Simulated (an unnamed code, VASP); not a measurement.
**Two plane-wave programs on TePb**

```
Pb Te
1.0
     4.64567    0.00000    0.00000
     0.00000    4.64567    0.00000
     0.00000    0.00000   31.98266
Pb Te
4 4
Direct
  0.00000 0.00000 0.35255
  0.50000 0.50000 0.44106
  0.00000 0.00000 0.55894
  0.50000 0.50000 0.64745
  0.50000 0.50000 0.34394
  0.00000 0.00000 0.44853
  0.50000 0.50000 0.55147
  0.00000 0.00000 0.65606
```

Alike in both runs: task single point; functional PBE; k mesh 6 × 6 × 1; occupations gaussian, width 0.03 eV; no spin polarisation.

```csv
,VASP,unnamed code
version,VASP 6.6.1,unnamed code
potentials or method,"VASP PAW PBE potentials, release 64 (Pb_d, Te), cutoff 400 eV","scalar-relativistic, plane waves, PAW"
valence electrons in the cell,80,120
```

```tsv
	VASP	unnamed code	unnamed code less VASP
gap on the k mesh at the Fermi level (eV)	1.34	1.34	+0.004
least direct gap on the mesh (eV)	1.34	1.34	+0.004
```

The functional is the same, so the differences come from potentials, cutoffs and numerics. VASP's potentials hold 80 valence electrons a cell and the unnamed code's 120, so a difference there can come from the potentials and not from the codes.

Neither program's run includes spin-orbit coupling.

Cost of the runs:

|  | VASP | unnamed code |
| --- | --- | --- |
| wall time | not given | 16 s |
| run on | 1 core | 4 threads |
| processor | Intel Xeon 8259CL | Arm Neoverse V2 |
| launch command | `mpirun -np 1 vasp_std > vasp.out` | `dft run input.yaml --threads 4 --pin off --max-ram 12288MiB --backend cpu --events-out ev --progress --plain --runs-dir out` |

Each time is that of a single run on a shared host, so it is rough. A time includes anything else that the run computed. The unnamed code was a development build. These times show the scale of the cost.
